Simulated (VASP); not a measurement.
# ScAlN2: G0W0 quasiparticle levels with PBE

ScAlN2:

```
Al Sc N
1.0
     3.32230    0.00000    0.00000
    -1.66115    2.87719    0.00000
     0.00000    0.00000    5.16664
Al Sc N
1 1 2
Cartesian
  0.0000 1.9181 -0.0052
  1.6611 0.9591 2.5094
  0.0000 1.9181 1.8706
  1.6611 0.9591 4.6667
```

```json
{
 "Program": "VASP 6.6.1",
 "Task": "G0W0 quasiparticle levels",
 "Functional": "PBE",
 "Potentials or basis": "VASP PAW PBE potentials, release 64 (Al_GW, Sc_sv_GW, N_GW)",
 "Cutoff": "500 eV",
 "k mesh": "6 × 6 × 4",
 "Occupations": "gaussian, width 0.01 eV",
 "Spin": "no spin polarisation",
 "Dipole correction": "no",
 "GW scheme": "G0W0",
 "GW iterations": "1",
 "Cutoff of the response function": "120",
 "Frequency points": "96",
 "Empty bands": "147",
 "Further INCAR settings": "ALGO = EVGW0; EDIFF = 1e-08; NBANDS = 159"
}
```

```yaml
Quasiparticle_gap: 4.09 eV
Least_direct_quasiparticle_gap: 4.49 eV
Band_gap_of_the_starting_levels_on_the_mesh: 3.21 eV
Least_direct_gap_of_the_starting_levels_on_the_mesh: 3.21 eV
```

Wall time 63 min on 1 thread of Intel(R) Xeon(R) 6975P-C (Granite Rapids), with other jobs on the host, peak memory 1 GiB.

Caveat: the k points lie up to 0.36 Å⁻¹ apart; bands, screening cutoff and mesh are small and nothing is extrapolated, so the quasiparticle values aren't converged.
